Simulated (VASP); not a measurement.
**PbO2: single point with PBE**

PbO2, a slab with vacuum:

```xyz
3
Lattice="3.3690 0.0000 0.0000 -1.6845 2.9176 0.0000 0.0000 0.0000 28.7888" Properties=species:S:1:pos:R:3 pbc="T T T"
Pb    0.0000    0.0000    9.0000
O     0.0000    1.9451   10.0401
O     1.6845    0.9725    7.9599
```

```yaml
Program: VASP 6.6.1
Task: single point
Functional: PBE
Potentials_or_basis: VASP PAW PBE potentials, release 64 (Pb_d, O)
Cutoff: 520 eV
k_mesh: 12 × 12 × 1
Occupations: fermi-dirac, width 0.02 eV
Spin: no spin polarisation
Dipole_correction: yes
Further_INCAR_settings: ALGO = Normal; EDIFF = 1e-06; NBANDS = 20
```

```
Largest force          : 0.482 eV/Å
Band gap on the k mesh : 1.41 eV (least direct gap 1.74 eV)
```

Forces in eV/Å, atoms in the order of the input:
```
Pb   0.000  0.000  0.000
O    0.000  0.000  0.482
O    0.000  0.000 -0.482
```

Levels at points of the mesh, in eV from the valence-band top:
```tsv
k point	band 11	band 12	band 13	band 14	band 15	band 16
(0.00, 0.00, 0.00)	-0.62	-0.32	-0.32	1.41	5.34	7.78
(0.50, 0.00, 0.00)	-1.14	-0.13	-0.03	3.56	6.91	9.49
```

It took 6.7 min on 1 thread of Intel Xeon 8259CL, on a shared host, peak memory 0.45 GiB.

Caveat: spin-orbit coupling is left out, which moves the levels of the heavy elements.
